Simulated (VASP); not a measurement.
Crystal: B6C.

```
B C
1.0
     0.00000    3.13995    3.13995
     3.13995    0.00000    3.13995
     3.13995    3.13995    0.00000
B C
6 1
Direct
  0.50000 0.50000 0.00000
  0.50000 0.00000 0.50000
  0.00000 0.00000 0.50000
  0.00000 0.50000 0.00000
  0.00000 0.50000 0.50000
  0.50000 0.00000 0.00000
  0.00000 0.00000 0.00000
```

The cell was generated, and may not be a known phase.

* Program: VASP 6.6.1
* Task: relaxation of cell and atoms
* Functional: PBE
* Potentials or basis: VASP PAW PBE potentials, release 64 (B, C)
* Cutoff: 600 eV
* k mesh: 5 × 5 × 5
* Occupations: gaussian, width 0.2 eV
* Spin: no spin polarisation

At the start: pressure -40.6 GPa; volume 8.85 Å³/atom.

Task: Where does the relaxation end?

Result: Over 3 steps the energy falls by 405.3 meV/atom and the volume is 6.38 Å³/atom (-27.8 %); space group Fm-3m (No. 225, to 0.1 Å) before and after.

The path:
```
step  energy change (eV)  largest force (eV/Å)  pressure (GPa)  volume (Å³)
   1              0.0000                0.0000          -40.61        61.92
   2             -2.8264                0.0000            4.42        43.92
   3             -2.8374                0.0000            0.21        44.69
```

Final structure:
```
B C
1.0
     0.00000    2.81660    2.81660
     2.81660    0.00000    2.81660
     2.81660    2.81660    0.00000
B C
6 1
Cartesian
  1.4083 1.4083 2.8166
  1.4083 2.8166 1.4083
  1.4083 1.4083 0.0000
  1.4083 0.0000 1.4083
  2.8166 1.4083 1.4083
  0.0000 1.4083 1.4083
  0.0000 0.0000 0.0000
```

Caveat: the volume moved by over 15 % at a fixed basis, so the end points are rough.

The PBE cell relaxation behind this (7 atoms in its input) took 23 s of wall time on one MPI rank of Intel Xeon 8481C. Launch command: `mpirun -np 1 vasp_std > vasp.out`. The host was shared, so the time is rough.
